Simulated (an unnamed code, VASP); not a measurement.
InSb in VASP and in the unnamed code

Contents of POSCAR:

```
InSb
1.0
   -0.0280969121      3.2644880499      3.2925849620
    3.2644880499     -0.0280969121      3.2925849620
    3.2363911379      3.2363911379      0.0000000000
In Sb
1 1
Direct
   -0.0014110174     -0.0014110174      0.0014110174
    0.2514110174      0.2514110174      0.2485889826
```

Contents of INCAR.step1:

```
SYSTEM = InSb
PREC = Accurate
ENCUT = 400
EDIFF = 1E-5
ISMEAR = 0
SIGMA = 0.01
LREAL = .FALSE.
LASPH = .TRUE.
NELM = 120
ALGO = Normal
ISIF = 2
LWAVE = .TRUE.
GGA = PE
NBANDS = 16
GGA_COMPAT = .FALSE.
```

File INCAR.step2:

```
SYSTEM = InSb
PREC = Accurate
ENCUT = 400
EDIFF = 1E-6
ISMEAR = 0
SIGMA = 0.01
LREAL = .FALSE.
LASPH = .TRUE.
NELM = 120
ALGO = Normal
ISIF = 2
LWAVE = .FALSE.
LCHARG = .TRUE.
GGA = PE
LHFCALC = .TRUE.
HFSCREEN = 0.2079
PRECFOCK = Normal
LELF = .TRUE.
LVHAR = .TRUE.
ISTART = 1
NBANDS = 16
GGA_COMPAT = .FALSE.
```

Contents of KPOINTS:

```
Automatic mesh
0
G
  4 4 4
  0 0 0
```

Input for the unnamed code:

```yaml
crystal:
  lattice:
    - [-0.0280969062, 3.2644880517, 3.2925849578]
    - [3.2644880517, -0.0280969062, 3.2925849578]
    - [3.2363911455, 3.2363911455, 0.0]
  atoms:
    - { symbol: In, position: [-0.0014110169, -0.0014110169, 0.0014110169] }
    - { symbol: Sb, position: [0.2514110169, 0.2514110169, 0.2485889831] }
basis:
  ecutwfc: 420
kpoints:
  mp_grid: { grid: [4, 4, 4] }
  band_path:
    path:
      - [0.0, 0.0, 0.0]
      - [0.0, 0.0, 0.0]
      - [0.4233209447, 0.4233209447, 0.0]
      - [0.0, 0.4091926483, 0.4091926483]
      - [0.5, 0.5, 0.5]
      - [0.0, 0.0, 0.5]
    npoints: 1
hamiltonian:
  xc: hse06
  pseudopotentials: { kind: paw }
scf:
  occupations: { method: gaussian, width: 0.01 }
  n_extra_bands: 5
output:
  eigenvalues: true
```

Alike in both runs: task single point; functional HSE06; k mesh 4 × 4 × 4; occupations gaussian, width 0.01 eV; no spin polarisation.

|  | VASP | unnamed code |
| --- | --- | --- |
| version | VASP 6.6.1 | unnamed code |
| potentials or method | VASP PAW PBE potentials, release 64 (In_d, Sb) | scalar-relativistic, plane waves, PAW |
| plane-wave cutoff (eV) | 400 | 420 |
| valence electrons in the cell | 18 | 28 |

The unnamed code gave:

* gap on the k mesh at the Fermi level (eV): 0.25
* least direct gap on the mesh (eV): 0.25

Q: Which values does VASP return?

A: gap on the k mesh at the Fermi level (eV): 0.27; least direct gap on the mesh (eV): 0.27.

VASP's potentials hold 18 valence electrons a cell and the unnamed code's 28, so a difference there can come from the potentials and not from the codes.

Spin-orbit coupling is off throughout.

Cost of the runs:

- unnamed code: 18 s of wall time on 4 threads of an Intel Xeon Platinum 8488C (Sapphire Rapids), started by `dft run input.yaml --threads 4 --pin off --max-ram 8192MiB --backend cpu --events-out ev --progress --plain --runs-dir out`.

Each time is that of a single run on a shared host, so it is rough. A time includes anything else that the run computed. The unnamed code was a development build. These times show the scale of the cost.
